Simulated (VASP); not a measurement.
# BeSiSb2 (P-4m2) in VASP: a series of runs

Aim: see how the results for BeSiSb2 move with the level of theory and the settings. Levels: PBE, r2SCAN. Tasks: single point.

Program: VASP 6.6.1. These are calculated values, not measurements. Logs are shortened: lines on timing, memory, paths and dates and some standing lists are left out, and cuts for length are marked.

## 1. The cell of the first run

The structure is tetragonal, space group P-4m2 (No. 115). Conventional cell: a = 4.225 Å, b = 4.225 Å, c = 5.915 Å, α = 90.00°, β = 90.00°, γ = 90.00°. Be (site symmetry -4m2) has 4 Sb at 2.49 Å within 3.3 Å. Within 3.3 Å of Sb (site symmetry 2mm) lie 2 Be at 2.49 Å and 2 Si at 2.67 Å. Within 3.5 Å of Si (site symmetry -4m2) lie 4 Sb at 2.67 Å.

## 2. Single point, PBE (26.40 Å³/atom)

INCAR

```
  PREC = Accurate
  ENCUT = 520
  EDIFF = 1E-6
  ISMEAR = -1
  SIGMA = 0.02
  LREAL = False
  LASPH = True
  NELM = 60
  ALGO = Normal
  ISIF = 2
  LWAVE = False
  LCHARG = True
  GGA = PE
  LELF = True
  LVHAR = True
  NBANDS = 16
```

KPOINTS

```
Automatic mesh
0
Gamma
  6 6 4
```

POSCAR

```
BeSiSb2
1.0
    4.2250795835      0.0000000000      0.0000000000
    0.0000000000      4.2250795835      0.0000000000
    0.0000000000      0.0000000000      5.9154489955
Be Sb Si
1 2 1
Direct
    0.0000000000      0.0000000000      0.0000000000
    0.0000000000      0.5000000000      0.2237720205
    0.5000000000      0.0000000000      0.7762279795
    0.5000000000      0.5000000000      0.5000000000
```

Potentials or basis: VASP PAW PBE potentials, release 64 (Be, Sb, Si).

Started as:

```console
$ cat potpaw_PBE.64/Be/POTCAR potpaw_PBE.64/Sb/POTCAR potpaw_PBE.64/Si/POTCAR > POTCAR
$ mpirun -np 1 vasp_std > vasp.out
```

OUTCAR:

```text
PREC = Accurate
   ENCUT = 520
   EDIFF = 1E-6
   ISMEAR = -1
   LREAL = False
   LASPH = True
   NELM = 60
   ISIF = 2
   GGA = PE

 ion  position               nearest neighbor table
   1  0.000  0.000  0.000-   2 2.49   3 2.49   2 2.49   3 2.49
   2  0.000  0.500  0.224-   1 2.49   1 2.49   4 2.67   4 2.67
   3  0.500  0.000  0.776-   1 2.49   1 2.49   4 2.67   4 2.67
   4  0.500  0.500  0.500-   2 2.67   3 2.67   3 2.67   2 2.67

  LATTYP: Found a simple tetragonal cell.
 ALAT       =     4.2250795835
 C/A-ratio  =     1.4000798988

  Lattice vectors:

 A1 = (   4.2250795835,   0.0000000000,   0.0000000000)
 A2 = (   0.0000000000,   4.2250795835,   0.0000000000)
 A3 = (   0.0000000000,   0.0000000000,   5.9154489955)

Analysis of symmetry for initial positions (statically):
=====================================================================
 Subroutine PRICEL returns:
 Original cell was already a primitive cell.

 Routine SETGRP: Setting up the symmetry group for a
 simple tetragonal supercell.

 Subroutine GETGRP returns: Found  8 space group operations
 (whereof  8 operations were pure point group operations)
 out of a pool of 16 trial point group operations.

The static configuration has the point symmetry D_2d.

Analysis of symmetry for dynamics (positions and initial velocities):
=====================================================================
 Subroutine PRICEL returns:
 Original cell was already a primitive cell.

 Routine SETGRP: Setting up the symmetry group for a
 simple tetragonal supercell.

 Subroutine GETGRP returns: Found  8 space group operations
 (whereof  8 operations were pure point group operations)
 out of a pool of 16 trial point group operations.

The dynamic configuration has the point symmetry D_2d.

 Subroutine INISYM returns: Found  8 space group operations
 (whereof  8 operations are pure point group operations),
 and found     1 'primitive' translations

----------------------------------------------------------------------------------------

                                     Primitive cell

  volume of cell :     105.5984

  direct lattice vectors                    reciprocal lattice vectors
     4.225079584  0.000000000  0.000000000     0.236681932  0.000000000  0.000000000
     0.000000000  4.225079584  0.000000000     0.000000000  0.236681932  0.000000000
     0.000000000  0.000000000  5.915448996     0.000000000  0.000000000  0.169048875

  length of vectors
     4.225079584  4.225079584  5.915448996     0.236681932  0.236681932  0.169048875

  position of ions in fractional coordinates (direct lattice)
     0.000000000  0.000000000  0.000000000
     0.000000000  0.500000000  0.223772021
     0.500000000  0.000000000  0.776227979
     0.500000000  0.500000000  0.500000000

  ion indices of the primitive-cell ions
   primitive index   ion index
                 1           1
                 2           2
                 3           3
                 4           4

----------------------------------------------------------------------------------------

 KPOINTS: Automatic mesh

Automatic generation of k-mesh.
 Grid dimensions read from file:
 generate k-points for:    6    6    4

 Generating k-lattice:

  Cartesian coordinates                     Fractional coordinates (reciprocal lattice)
     0.039446989  0.000000000  0.000000000     0.166666667  0.000000000  0.000000000
     0.000000000  0.039446989  0.000000000     0.000000000  0.166666667  0.000000000
     0.000000000  0.000000000  0.042262219     0.000000000  0.000000000  0.250000000

  Length of vectors
     0.039446989  0.039446989  0.042262219

  Shift w.r.t. Gamma in fractional coordinates (k-lattice)
     0.000000000  0.000000000  0.000000000

 Subroutine IBZKPT returns following result:
 ===========================================

 Found     30 irreducible k-points:

 Following reciprocal coordinates:
            Coordinates               Weight
  0.000000  0.000000  0.000000      1.000000
  0.166667  0.000000  0.000000      4.000000
  0.333333  0.000000  0.000000      4.000000
  0.500000  0.000000  0.000000      2.000000
  0.166667  0.166667  0.000000      4.000000
  0.333333  0.166667  0.000000      8.000000
[... 16 lines left out ...]
  0.333333  0.000000  0.500000      4.000000
  0.500000  0.000000  0.500000      2.000000
 [... further k-points ...]
   k-points           NKPTS =     30   k-points in BZ     NKDIM =     30   number of bands    NBANDS=     16
   number of dos      NEDOS =    301   number of ions     NIONS =      4
   total plane-waves  NPLWV =  49152
   dimension x,y,z NGX =    32 NGY =   32 NGZ =   48
   dimension x,y,z NGXF=    64 NGYF=   64 NGZF=   96
   ions per type =               1   2   1
   NGX,Y,Z   is equivalent  to a cutoff of  12.59, 12.59, 13.49 a.u.
   NGXF,Y,Z  is equivalent  to a cutoff of  25.18, 25.18, 26.98 a.u.
 SYSTEM =  unknown system
   PREC   = accura    normal or accurate (medium, high low for compatibility)
   ISTART =      0    job   : 0-new  1-cont  2-samecut
   ICHARG =      2    charge: 1-file 2-atom 10-const
   ISPIN  =      1    spin polarized calculation?
   LNONCOLLINEAR =      F non collinear calculations
   LSORBIT =      F    spin-orbit coupling
   LASPH  =      T    aspherical Exc in radial PAW
   ENCUT  =  520.0 eV  38.22 Ry    6.18 a.u.   7.86  7.86 11.00*2*pi/ulx,y,z
   NELM   =     60;   NELMIN=  2; NELMDL= -5     # of ELM steps
   EDIFF  = 0.1E-05   stopping-criterion for ELM
   LREAL  =      F    real-space projection
   EDIFFG = 0.1E-04   stopping-criterion for IOM
   NSW    =      0    number of steps for IOM
   IBRION =     -1    ionic relax: 0-MD 1-quasi-New 2-CG
   NFREE  =      0    steps in history (QN), initial steepest desc. (CG)
   ISIF   =      2    stress and relaxation
   ISYM   =      2    0-nonsym 1-usesym 2-fastsym
   POTIM  = 0.5000    time-step for ionic-motion
   TEBEG  =    0.0;   TEEND  =   0.0 temperature during run
   PSTRESS=    0.0 pullay stress
   NELECT =      16.0000    total number of electrons
   NUPDOWN=      -1.0000    fix difference up-down
   EMIN   =  10.00;   EMAX   =-10.00  energy-range for DOS
   EFERMI =   0.00;   METHOD = LEGACY
   ISMEAR =    -1;   SIGMA  =   0.02  broadening in eV -4-tet -1-fermi 0-gaus
   EFERMI_NEDOS =   21; number of points for ismear=-14 and -15
   IALGO  =     38    algorithm
   IMIX   =      4    mixing-type and parameters
     AMIX     =   0.40;   BMIX     =  1.00
     AMIX_MAG =   1.60;   BMIX_MAG =  1.00
  volume/ion in A,a.u.               =      26.40       178.15
  Fermi-wavevector in a.u.,A,eV,Ry     =   0.872762  1.649280 10.363733  0.761713
  Thomas-Fermi vector in A             =   1.992057
   LORBIT       =      0    0 simple, 1 ext, 2 COOP (PROOUT), +10 PAW based schemes
   GGA     = PE    functional components
   LHFCALC =     F    Hartree Fock is set to
   AEXX    =    0.0000 exact exchange contribution
   IVDW    =     0    specifies the selected vdW correction
   LEPSILON=     F    determine dielectric tensor
   LRPA    =     F    only Hartree local field effects (RPA)
 non-spin polarized calculation
  energy-cutoff  :      520.00
  volume of cell :      105.60
 maximum number of plane-waves:      2880
 NGX is ok and might be reduce to    32

 number of electron      16.0000001 magnetization

 Free energy of the ion-electron system (eV)
  ---------------------------------------------------
  ext. energy  EPLUGINS =         0.00000000
  ---------------------------------------------------
  free energy    TOTEN  =       -17.04170819 eV

  energy without entropy =      -17.04092570  energy(sigma->0) =      -17.04131695

 E-fermi :   4.8906     XC(G=0):  -8.7715

 val. band max:        4.8862883213   @ k =   0.5000   0.5000   0.0000
 cond. band min:       4.9609866262   @ k =   0.0000   0.0000   0.0000
 fundamental gap:      0.0746983049
 Fermi energy:         4.8906396814

 k-point     1 :       0.0000    0.0000    0.0000
  band No.  band energies     occupation
      1      -6.4846      2.00000
      2      -3.9768      2.00000
      3      -1.5536      2.00000
      4       2.2100      2.00000
      5       2.2100      2.00000
      6       4.6618      1.99998
[... 8 lines left out ...]
     15      11.4159      0.00000
     16      13.0916      0.00000

 k-point     2 :       0.1667    0.0000    0.0000
  band No.  band energies     occupation
      1      -6.3047      2.00000
      2      -3.9798      2.00000
      3      -1.5162      2.00000
      4       1.4815      2.00000
      5       2.3709      2.00000
      6       3.4440      2.00000
[... 8 lines left out ...]
     15      12.0849      0.00000
     16      12.1589      0.00000

 k-point     3 :       0.3333    0.0000    0.0000
  band No.  band energies     occupation
      1      -5.8087      2.00000
      2      -4.1832      2.00000
      3      -1.4399      2.00000
      4       1.0230      2.00000
      5       1.8408      2.00000
      6       2.8019      2.00000
[... 8 lines left out ...]
     15      10.9740      0.00000
     16      11.3368      0.00000

 k-point     4 :       0.5000    0.0000    0.0000
  band No.  band energies     occupation
      1      -5.3427      2.00000
      2      -4.5610      2.00000
      3      -1.3318      2.00000
      4       1.1167      2.00000
      5       1.3074      2.00000
      6       1.9704      2.00000
[... 8 lines left out ...]
     15      10.2157      0.00000
     16      11.2962      0.00000

 k-point     5 :       0.1667    0.1667    0.0000
  band No.  band energies     occupation
      1      -6.1238      2.00000
      2      -3.9575      2.00000
      3      -1.5252      2.00000
      4       1.5454      2.00000
      5       1.7302      2.00000
      6       3.0660      2.00000
[... 8 lines left out ...]
     15      11.1649      0.00000
     16      11.2090      0.00000

 k-point     6 :       0.3333    0.1667    0.0000
  band No.  band energies     occupation
      1      -5.6235      2.00000
      2      -4.0929      2.00000
      3      -1.5804      2.00000
      4       1.1762      2.00000
      5       1.7104      2.00000
      6       2.0876      2.00000
[... 8 lines left out ...]
     15      10.2098      0.00000
     16      10.7589      0.00000
[... 267 lines left out ...]
 k-point    21 :       0.0000    0.0000    0.5000
  band No.  band energies     occupation
      1      -5.9245      2.00000
      2      -5.2726      2.00000
      3       0.4015      2.00000
      4       2.1333      2.00000
      5       2.8577      2.00000
      6       2.8577      2.00000
[... 8 lines left out ...]
     15      10.9034      0.00000
     16      10.9036      0.00000

 k-point    22 :       0.1667    0.0000    0.5000
  band No.  band energies     occupation
      1      -5.7697      2.00000
      2      -5.1321      2.00000
      3      -0.2447      2.00000
      4       1.4607      2.00000
      5       2.9003      2.00000
      6       2.9478      2.00000
[... 8 lines left out ...]
     15       9.7630      0.00000
     16      10.3924      0.00000

 k-point    23 :       0.3333    0.0000    0.5000
  band No.  band energies     occupation
      1      -5.4040      2.00000
      2      -4.7614      2.00000
      3      -1.5087      2.00000
      4       0.3492      2.00000
      5       3.1459      2.00000
      6       3.1712      2.00000
[... 8 lines left out ...]
     15      10.9757      0.00000
     16      11.5826      0.00000

 k-point    24 :       0.5000    0.0000    0.5000
  band No.  band energies     occupation
      1      -5.1847      2.00000
      2      -4.4690      2.00000
      3      -2.1940      2.00000
      4      -0.1488      2.00000
      5       3.2559      2.00000
      6       3.3703      2.00000
[... 8 lines left out ...]
     15      11.3338      0.00000
     16      11.9809      0.00000

 [... further k-points ...]

------------------------ aborting loop because EDIFF is reached ----------------------------------------

  FORCE on cell =-STRESS in cart. coord.  units (eV):
  Direction    XX          YY          ZZ          XY          YZ          ZX
  --------------------------------------------------------------------------------------
  -------------------------------------------------------------------------------------
  Total       -1.7959902     -1.7959902     -1.8629862      0.0000000      0.0000000     -0.0000000
  in kB      -27.2494065    -27.2494065    -28.2658931      0.0000000      0.0000000     -0.0000000
  external PRESSURE =     -27.5882354 kB  Pullay stress =       0.0000000 kB

 VOLUME and BASIS-vectors are now :
 -----------------------------------------------------------------------------
  energy-cutoff  :      520.00
  volume of cell :      105.60
      direct lattice vectors                 reciprocal lattice vectors
     4.225079584  0.000000000  0.000000000     0.236681932  0.000000000  0.000000000
     0.000000000  4.225079584  0.000000000     0.000000000  0.236681932  0.000000000
     0.000000000  0.000000000  5.915448996     0.000000000  0.000000000  0.169048875

 POSITION                                       TOTAL-FORCE (eV/Angst)
 -----------------------------------------------------------------------------------
      0.00000      0.00000      0.00000         0.000000     -0.000000      0.000000
      0.00000      2.11254      1.32371         0.000000      0.000000      0.077161
      2.11254      0.00000      4.59174         0.000000      0.000000     -0.077161
      2.11254      2.11254      2.95772         0.000000      0.000000      0.000000
 -----------------------------------------------------------------------------------
    total drift:                                0.000000      0.000000      0.000000

  FREE ENERGIE OF THE ION-ELECTRON SYSTEM (eV)
  ---------------------------------------------------
  free  energy   TOTEN  =       -17.0417081948 eV

  energy  without entropy=      -17.0409257013  energy(sigma->0) =      -17.04131695
```

It took 33 s on 1 thread of Intel Xeon 8481C, shared host; peak memory 0.24 GiB.

Results:

- Free energy: -17.0417 eV
- Pressure: -2.8 GPa
- Largest force: 0.077 eV/Å
- Band gap on the k mesh: zero (bands 8 and 9 overlap by 0.10 eV)

Forces on the atoms (eV/Å):
```
Be   0.000  0.000  0.000
Sb   0.000  0.000  0.077
Sb   0.000  0.000 -0.077
Si   0.000  0.000  0.000
```

Stress tensor (GPa, compression positive):
```
-2.72  0.00  0.00
 0.00 -2.72  0.00
 0.00  0.00 -2.83
```

Levels at points of the mesh, in eV from the Fermi level:
| k point | band 5 | band 6 | band 7 | band 8 | band 9 | band 10 | band 11 | band 12 |
| --- | --- | --- | --- | --- | --- | --- | --- | --- |
| (0.00, 0.00, 0.00) | -2.68 | -0.23 | 0.07 | 0.07 | 0.30 | 1.28 | 2.39 | 2.39 |
| (0.50, 0.00, 0.00) | -3.58 | -2.92 | -1.72 | -0.81 | 1.51 | 3.30 | 3.53 | 4.04 |
| (0.50, 0.50, 0.00) | -3.21 | -2.61 | -2.61 | -1.76 | 0.00 | 1.10 | 1.10 | 2.52 |
| (0.00, 0.00, 0.50) | -2.03 | -2.03 | -1.42 | -1.42 | 1.02 | 1.25 | 3.24 | 3.72 |
| (0.50, 0.00, 0.50) | -1.63 | -1.52 | -0.73 | -0.72 | -0.03 | 2.33 | 2.81 | 3.27 |
| (0.50, 0.50, 0.50) | -4.09 | -3.21 | -3.21 | -2.65 | 3.08 | 3.61 | 3.61 | 3.77 |

Caveat: semilocal functionals underestimate gaps, and a narrow one can read as zero; spin-orbit coupling is left out, which moves the levels of the heavy elements.

## 3. Single point, r2SCAN (23.07 Å³/atom)

This run uses another cell than the first one, of 23.07 Å³/atom.

POSCAR

```
BeSiSb2
1.0
    4.0377075700      0.0000000000      0.0000000000
    0.0000000000      4.0377075700      0.0000000000
    0.0000000000      0.0000000000      5.6612363585
Be Sb Si
1 2 1
Direct
    0.0000000000      0.0000000000      0.0000000000
    0.0000000000      0.5000000000      0.2262088293
    0.5000000000      0.0000000000      0.7737911707
    0.5000000000      0.5000000000      0.5000000000
```

INCAR.step1

```
SYSTEM = BeSiSb2
PREC     = Accurate       ! precision mode
ENCUT    = 520            ! plane-wave cutoff, eV
ISMEAR   = -1             ! smearing method
SIGMA    = 0.02           ! smearing width, eV
LREAL    = .FALSE.        ! projectors in reciprocal space
LASPH    = .TRUE.         ! aspherical terms in the spheres
NELM     = 60             ! most SCF steps
NBANDS   = 16             ! bands
GGA      = PE             ! functional
ALGO     = Normal         ! electronic algorithm
EDIFF    = 1E-4           ! SCF threshold, eV
LWAVE    = .TRUE.         ! write WAVECAR
LCHARG   = .FALSE.        ! write CHGCAR
```

INCAR.step2

```
SYSTEM = BeSiSb2
PREC     = Accurate       ! precision mode
ENCUT    = 520            ! plane-wave cutoff, eV
EDIFF    = 1E-6           ! SCF threshold, eV
ISMEAR   = -1             ! smearing method
SIGMA    = 0.02           ! smearing width, eV
LREAL    = .FALSE.        ! projectors in reciprocal space
LASPH    = .TRUE.         ! aspherical terms in the spheres
NELM     = 60             ! most SCF steps
ALGO     = Normal         ! electronic algorithm
ISIF     = 2              ! what is computed and relaxed
LWAVE    = .FALSE.        ! write WAVECAR
LCHARG   = .FALSE.        ! write CHGCAR
METAGGA  = R2SCAN         ! meta-GGA
LMIXTAU  = .TRUE.       
NBANDS   = 16             ! bands
ISTART   = 1
```

KPOINTS

```
regular mesh
0
G
  6 6 4
  0 0 0
```

Potentials or basis: VASP PAW PBE potentials, release 64 (Be, Sb, Si).

Started as:

```console
$ cat potpaw_PBE.64/Be/POTCAR potpaw_PBE.64/Sb/POTCAR potpaw_PBE.64/Si/POTCAR > POTCAR
$ cp INCAR.step1 INCAR
$ mpirun -np 1 vasp_std > vasp.out
$ cp INCAR.step2 INCAR
$ mpirun -np 1 vasp_std > vasp.out
```

Run time: 1.7 min. Hardware: 1 thread of Intel Xeon 8481C, shared host; peak memory 0.22 GiB.

The run converged. Its results:

* Free energy: -64.2184 eV
* Pressure: 4.9 GPa
* Largest force: 0.195 eV/Å
* Band gap on the k mesh: zero (filled and empty bands overlap)

Forces on the atoms (eV/Å):
```
Be   0.000  0.000  0.000
Sb   0.000  0.000 -0.195
Sb   0.000  0.000  0.195
Si   0.000  0.000  0.000
```

Stress tensor (GPa, compression positive):
```
4.82 0.00 0.00
0.00 4.82 0.00
0.00 0.00 5.19
```

Levels at points of the mesh, in eV from the Fermi level:
| k point | band 5 | band 6 | band 7 | band 8 | band 9 | band 10 | band 11 | band 12 |
| --- | --- | --- | --- | --- | --- | --- | --- | --- |
| (0.00, 0.00, 0.00) | -3.42 | -0.22 | -0.01 | -0.01 | 0.61 | 1.05 | 2.50 | 2.50 |
| (0.50, 0.00, 0.00) | -4.42 | -3.70 | -2.26 | -1.10 | 1.75 | 3.65 | 3.93 | 4.87 |
| (0.50, 0.50, 0.00) | -4.06 | -3.30 | -3.30 | -2.34 | -0.02 | 0.99 | 0.99 | 2.42 |
| (0.00, 0.00, 0.50) | -2.67 | -2.67 | -1.86 | -1.86 | 0.95 | 1.30 | 3.50 | 4.09 |
| (0.50, 0.00, 0.50) | -2.15 | -1.90 | -1.00 | -0.98 | 0.51 | 2.90 | 2.99 | 3.36 |
| (0.50, 0.50, 0.50) | -4.96 | -4.06 | -4.06 | -3.50 | 3.79 | 4.05 | 4.05 | 4.11 |

Caveat: the cell stands under pressure; semilocal functionals underestimate gaps, and a narrow one can read as zero; the PAW data sets were made with another functional, which shifts forces and pressure a little; spin-orbit coupling is left out, which moves the levels of the heavy elements.

[end of part 1 of 2]

The gap in the log of VASP goes by the Fermi energy; the results here count the filled bands.